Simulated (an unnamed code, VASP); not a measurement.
One calculation of PbSO, two programs

```
CELL_PARAMETERS angstrom
3.47975 0.00000 0.00000
-1.73987 3.01355 0.00000
0.00000 0.00000 29.78068
ATOMIC_POSITIONS crystal
Pb 0.33333 0.66667 0.31001
O 0.66667 0.33333 0.34696
S 0.66667 0.33333 0.24966
```

Alike in both runs: task single point; functional PBE; k mesh 12 × 12 × 1; occupations fermi-dirac, width 0.02 eV; no spin polarisation.

|  | VASP | unnamed code |
| --- | --- | --- |
| version | VASP 6.6.1 | unnamed code |
| potentials or method | VASP PAW PBE potentials, release 64 (Pb_d, O, S) | plane waves, PAW |
| plane-wave cutoff (eV) | 520 | 420 |
| valence electrons in the cell | 26 | 26 |

```tsv
	VASP	unnamed code	unnamed code less VASP
rms of the force components (eV/Å)	0.166	0.159	-0.0071
```

Atom by atom the forces differ by 0.013 eV/Å (rms over components). With one functional, cell and mesh, what is left measures potentials, basis and numerics.

Neither program's run includes spin-orbit coupling.

Time and hardware:

|  | VASP | unnamed code |
| --- | --- | --- |
| wall time | not given | 5.2 s |
| run on | 1 core | 4 threads |
| processor | Intel Xeon Platinum 8259CL (Skylake/Cascade Lake) | Arm Neoverse V1 |
| launch command | `mpirun -np 1 vasp_std > vasp.out` | `dft run input.yaml --threads 4 --pin off --max-ram 5529MiB --backend cpu --events-out ev --progress --plain --runs-dir out` |

Each run was timed once on a host shared with other jobs, which can slow it. A time includes anything else that the run computed. The unnamed code was a development build.
